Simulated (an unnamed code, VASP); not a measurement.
Two plane-wave programs on Zn

```xyz
1
Lattice="0.0000 1.9778 1.9778 1.9778 0.0000 1.9778 1.9778 1.9778 0.0000" Properties=species:S:1:pos:R:3 pbc="T T T"
Zn    0.0000    0.0000    0.0000
```

Alike in both runs: task single point; functional HSE06; k mesh 8 × 8 × 8; occupations fermi-dirac, width 0.05 eV; no spin polarisation.

|  | VASP | unnamed code |
| --- | --- | --- |
| version | VASP 6.6.1 | unnamed code |
| potentials or method | VASP PAW PBE potentials, release 64 (Zn) | unnamed-code PAW |
| plane-wave cutoff (eV) | 520 | 420 |
| valence electrons in the cell | 12 | 12 |

|  | VASP | unnamed code | unnamed code less VASP |
| --- | --- | --- | --- |
| gap on the k mesh at the Fermi level (eV) | none | none | - |
| pressure (GPa) | -0.8 | -0.9 | -0.06 |

A gap of «none» marks a metal or a gap that the smearing closes.

Cost of the runs:

|  | VASP | unnamed code |
| --- | --- | --- |
| wall time | not given | 44 s |
| run on | 1 core | 2 threads |
| processor | Intel Xeon 6975P-C (Granite Rapids) | AMD EPYC 7R13 (Zen 3) |
| GPUs | none | 1 NVIDIA H100 GPU |
| launch command | `mpirun -np 1 vasp_std > vasp.out` | not recorded |

Each run was timed once on a host shared with other jobs, which can slow it. A time includes anything else that the run computed. The unnamed code was a development build. These times show the scale of the cost.
